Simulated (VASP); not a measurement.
# InP (F-43m) in VASP: a series of runs, part 2 of 2

VASP 6.6.1. The steps go on from the part before.

## (4) Dielectric tensor, PBEsol

Input file INCAR:

```
PREC = Accurate
ENCUT = 520
EDIFF = 1E-8
ISMEAR = 0
SIGMA = 0.01
LREAL = False
LASPH = True
NELM = 100
ALGO = Normal
ISIF = 2
LWAVE = False
LCHARG = False
GGA = PS
LEPSILON = True
```

Input file KPOINTS:

```
regular mesh
0
Gamma
  8 8 8
```

Input file POSCAR:

```
InP
1.0
    0.0000000000      2.9305000000      2.9305000000
    2.9305000000      0.0000000000      2.9305000000
    2.9305000000      2.9305000000      0.0000000000
In P
1 1
Direct
    0.0000000000      0.0000000000      0.0000000000
    0.7500000000      0.7500000000      0.7500000000
```

Potentials or basis: VASP PAW PBE potentials, release 64 (In_d, P).

Started as:

```sh
$ cat potpaw_PBE.64/In_d/POTCAR potpaw_PBE.64/P/POTCAR > POTCAR
$ mpirun -np 1 vasp_std > vasp.out
```

OUTCAR:

```text
PREC = Accurate
   ENCUT = 520
   EDIFF = 1E-8
   ISMEAR = 0
   LREAL = False
   LASPH = True
   NELM = 100
   ISIF = 2
   GGA = PS
   LEPSILON = True

 ion  position               nearest neighbor table
   1  0.000  0.000  0.000-   2 2.54   2 2.54   2 2.54   2 2.54
   2  0.750  0.750  0.750-   1 2.54   1 2.54   1 2.54   1 2.54

  LATTYP: Found a face centered cubic cell.
 ALAT       =     5.8610000000

  Lattice vectors:

 A1 = (   0.0000000000,   2.9305000000,   2.9305000000)
 A2 = (   2.9305000000,   0.0000000000,   2.9305000000)
 A3 = (   2.9305000000,   2.9305000000,   0.0000000000)

Analysis of symmetry for initial positions (statically):
=====================================================================
 Subroutine PRICEL returns:
 Original cell was already a primitive cell.

 Routine SETGRP: Setting up the symmetry group for a
 face centered cubic supercell.

 Subroutine GETGRP returns: Found 24 space group operations
 (whereof 24 operations were pure point group operations)
 out of a pool of 48 trial point group operations.

The static configuration has the point symmetry T_d .

Analysis of symmetry for dynamics (positions and initial velocities):
=====================================================================
 Subroutine PRICEL returns:
 Original cell was already a primitive cell.

 Routine SETGRP: Setting up the symmetry group for a
 face centered cubic supercell.

 Subroutine GETGRP returns: Found 24 space group operations
 (whereof 24 operations were pure point group operations)
 out of a pool of 48 trial point group operations.

The dynamic configuration has the point symmetry T_d .

 Subroutine INISYM returns: Found 24 space group operations
 (whereof 24 operations are pure point group operations),
 and found     1 'primitive' translations

----------------------------------------------------------------------------------------

                                     Primitive cell

  volume of cell :      50.3333

  direct lattice vectors                    reciprocal lattice vectors
     0.000000000  2.930500000  2.930500000    -0.170619348  0.170619348  0.170619348
     2.930500000  0.000000000  2.930500000     0.170619348 -0.170619348  0.170619348
     2.930500000  2.930500000  0.000000000     0.170619348  0.170619348 -0.170619348

  length of vectors
     4.144352845  4.144352845  4.144352845     0.295521380  0.295521380  0.295521380

  position of ions in fractional coordinates (direct lattice)
     0.000000000  0.000000000  0.000000000
     0.750000000  0.750000000  0.750000000

  ion indices of the primitive-cell ions
   primitive index   ion index
                 1           1
                 2           2

----------------------------------------------------------------------------------------

 KPOINTS: regular mesh

Automatic generation of k-mesh.
[... 491 lines left out ...]
      7      -0.5161      2.00000
      8       2.3506      2.00000
      9       3.4320      2.00000
     10       8.1956      0.00000
     11       9.1651      0.00000
     12      10.9103      0.00000
     13      12.2289      0.00000

 [... further k-points ...]

  FORCE on cell =-STRESS in cart. coord.  units (eV):
  Direction    XX          YY          ZZ          XY          YZ          ZX
  --------------------------------------------------------------------------------------
  -------------------------------------------------------------------------------------
  Total        0.1841364      0.1841364      0.1841364      0.0000000      0.0000000      0.0000000
  in kB        5.8613150      5.8613150      5.8613150      0.0000000      0.0000000      0.0000000
  external PRESSURE =       5.8613150 kB  Pullay stress =       0.0000000 kB

 VOLUME and BASIS-vectors are now :
 -----------------------------------------------------------------------------
  energy-cutoff  :      520.00
  volume of cell :       50.33
      direct lattice vectors                 reciprocal lattice vectors
     0.000000000  2.930500000  2.930500000    -0.170619348  0.170619348  0.170619348
     2.930500000  0.000000000  2.930500000     0.170619348 -0.170619348  0.170619348
     2.930500000  2.930500000  0.000000000     0.170619348  0.170619348 -0.170619348

 POSITION                                       TOTAL-FORCE (eV/Angst)
 -----------------------------------------------------------------------------------
      0.00000      0.00000      0.00000        -0.000000     -0.000000     -0.000000
      4.39575      4.39575      4.39575         0.000000      0.000000      0.000000
 -----------------------------------------------------------------------------------
    total drift:                                0.000000      0.000000     -0.000000

  FREE ENERGIE OF THE ION-ELECTRON SYSTEM (eV)
  ---------------------------------------------------
  free  energy   TOTEN  =        -9.1538577007 eV

  energy  without entropy=       -9.1538577007  energy(sigma->0) =       -9.15385770

 HEAD OF MICROSCOPIC STATIC DIELECTRIC TENSOR (INDEPENDENT PARTICLE, excluding Hartree and local field effects)
 ------------------------------------------------------
          17.678751     0.000000    -0.000000
           0.000000    17.678751     0.000000
          -0.000000     0.000000    17.678751
 ------------------------------------------------------

 Free energy of the ion-electron system (eV)
  ---------------------------------------------------
  ---------------------------------------------------
  free energy    TOTEN  =        -2.36721960 eV

  energy without entropy =       -2.36721960

------------------------ aborting loop because EDIFF is reached ----------------------------------------

--------------------------------------- Ionic step        2  -------------------------------------------

------------------------ aborting loop because EDIFF is reached ----------------------------------------

--------------------------------------- Ionic step        3  -------------------------------------------

 Free energy of the ion-electron system (eV)
  ---------------------------------------------------
  ---------------------------------------------------
  free energy    TOTEN  =        -2.36722001 eV

  energy without entropy =       -2.36722001

------------------------ aborting loop because EDIFF is reached ----------------------------------------

 PIEZOELECTRIC TENSOR FIELD DIRECTION 3  (e Angst)
 -----------------------------------------------------------------------------
    -0.00064  2.76522  0.00000           (  0.00000  0.02942  0.00000)
     2.76522 -0.00064  0.00000           (  0.02942  0.00000  0.00000)
     0.00000  0.00000 -0.00090           (  0.00000  0.00000 -0.00000)

 PIEZOELECTRIC TENSOR FIELD DIRECTION 3  (C/m^2)
 -----------------------------------------------------------------------------
    -0.00020  0.88021  0.00000
     0.88021 -0.00020  0.00000
     0.00000  0.00000 -0.00029

 MACROSCOPIC STATIC DIELECTRIC TENSOR (including local field effects in DFT)
 ------------------------------------------------------
          17.169676     0.000000    -0.000000
           0.000000    17.169676    -0.000000
           0.000000     0.000000    17.169676
 ------------------------------------------------------

 PIEZOELECTRIC TENSOR (including local field effects)  for field in x, y, z        (e  Angst)
          XX          YY          ZZ          XY          YZ          ZX
  --------------------------------------------------------------------------------
  x     0.00000    -0.00000    -0.00000     0.00000     2.77485     0.00000
  y     0.00000    -0.00000    -0.00000     0.00000     0.00000     2.77485
  z    -0.00000     0.00000     0.00000     2.77485     0.00000     0.00000

 PIEZOELECTRIC TENSOR (including local field effects)  for field in x, y, z        (C/m^2)
          XX          YY          ZZ          XY          YZ          ZX
  --------------------------------------------------------------------------------
  x     0.00000    -0.00000    -0.00000     0.00000     0.88327     0.00000
  y     0.00000    -0.00000    -0.00000     0.00000     0.00000     0.88327
  z    -0.00000     0.00000     0.00000     0.88327     0.00000     0.00000

 BORN EFFECTIVE CHARGES (including local field effects) (in |e|, cummulative output)
 ---------------------------------------------------------------------------------
 ion    1
    1     2.63893     0.00000    -0.00000
    2     0.00000     2.63893     0.00000
    3     0.00000     0.00000     2.63893
 ion    2
    1    -2.63893    -0.00000     0.00000
    2    -0.00000    -2.63893     0.00000
    3     0.00000    -0.00000    -2.63893
```

stdout:

```text
POSCAR found type information on POSCAR InP
 POSCAR found :  2 types and       2 ions
 scaLAPACK will be used
 -----------------------------------------------------------------------------
|                                                                             |
|                                                                             |
|     You enforced a specific xc type in the INCAR file but a different       |
[... 28 lines left out ...]
  Direction:   1
 dielectric tensor                  component  1 :    17.170     3.712     1.469
 Linear response to external field, progress :
  Direction:   2
 dielectric tensor                  component  2 :     3.631    17.170     1.359
 Linear response to external field, progress :
  Direction:   3
 dielectric tensor                  component  3 :     2.912     2.269    17.170
 Born effective charges drift removed
```

Run time: 8.2 min. Hardware: 1 thread of Intel Xeon Platinum 8259CL at 2.50GHz (Skylake/Cascade Lake), shared host; peak memory 0.32 GiB.

Results:

| Quantity | Value |
| --- | --- |
| Band gap on the k mesh | 0.61 eV, direct |
| Electronic dielectric tensor (diagonal) | 17.17 |
| Born charges (mean of the diagonal) | In +2.64; P -2.64 e |

Levels at points of the mesh, in eV from the valence-band top:
```
           k point  band 7  band 8  band 9  band 10  band 11  band 12
(0.00, 0.00, 0.00)    0.00    0.00    0.00     0.61     4.02     4.02
(0.50, 0.00, 0.00)   -5.80   -0.99   -0.99     1.40     4.74     4.74
(0.50, 0.50, 0.00)   -5.82   -2.35   -2.35     1.63     2.16     9.09
```

Electronic dielectric tensor:
```
17.17  0.00  0.00
 0.00 17.17  0.00
 0.00  0.00 17.17
```

Born effective charge tensors (e):
atom 1, In
```
2.64 0.00 0.00
0.00 2.64 0.00
0.00 0.00 2.64
```
atom 2, P
```
-2.64  0.00  0.00
 0.00 -2.64  0.00
 0.00  0.00 -2.64
```

Caveat: the gap is small at this level, which inflates the dielectric constant; the PAW data sets were made with another functional, which shifts forces and pressure a little; spin-orbit coupling is left out, which moves the levels of the heavy elements. Expect the measured gap to be larger: semilocal functionals such as PBEsol lack the derivative discontinuity.

## (5) Elastic constants, LDA

Input file INCAR:

```
ALGO = Normal ; EDIFF = 1E-8
ENCUT = 600 ; IBRION = 6
ISIF = 3 ; ISMEAR = -1
LASPH = T ; LCHARG = F
LREAL = F ; LWAVE = F
NBANDS = 16 ; NELM = 60
NFREE = 2 ; NSW = 1
POTIM = 0.015 ; PREC = Accurate
SIGMA = 0.05
```

Input file KPOINTS:

```
k-points
0
Gamma
  6 6 6
```

POSCAR is that of step 4.

Potentials or basis: VASP PAW LDA potentials, release 64 (In_d, P).

Started as:

```sh
$ cat potpaw_LDA.64/In_d/POTCAR potpaw_LDA.64/P/POTCAR > POTCAR
$ mpirun -np 1 vasp_std > vasp.out
```

Run time: 9 min. Hardware: 1 thread of Intel Xeon 6975P-C, shared host; peak memory 0.26 GiB.

Results (log left out):

| Quantity | Value |
| --- | --- |
| Elastic constants C11, C12, C44 | 96, 51, 45 GPa |
| Voigt bulk modulus | 66 GPa |
| Highest phonon frequency at Γ, LO-TO splitting left out | 296 cm⁻¹ |

Phonon frequencies in cm⁻¹ (negative: imaginary):
| q point | frequencies |
| --- | --- |
| (0.000, 0.000, 0.000) | 0 0 0 296 296 296 |

Elastic tensor in Voigt notation (GPa, in the Cartesian axes of the cell as first typed):
```
96 51 51  0  0  0
51 96 51  0  0  0
51 51 96  0  0  0
 0  0  0 45  0  0
 0  0  0  0 45  0
 0  0  0  0  0 45
```

Clamped-ion elastic tensor (GPa):
```
96 51 51  0  0  0
51 96 51  0  0  0
51 51 96  0  0  0
 0  0  0 68  0  0
 0  0  0  0 68  0
 0  0  0  0  0 68
```

Pressure term: the cell is under a tension of 1.2 GPa (a pressure of −1.2 GPa), the mean of the first three numbers on the first "in kB" line of OUTCAR. That line isn't among those quoted here. With IBRION = 6, VASP's tables follow a convention in which the nine constants of the upper-left block (C11, C12, …, C33) lack the cell's pressure, while stability, moduli and sound speeds follow from the slopes of stress against strain, which include it. So 1.2 GPa was taken from those nine, and the others, such as C44, are unchanged. That makes C11 96 GPa in place of 97, and the Voigt bulk modulus 66 GPa in place of 67.

Caveat: the cell is under stress, which shifts elastic constants; spin-orbit coupling is left out, which moves the levels of the heavy elements.
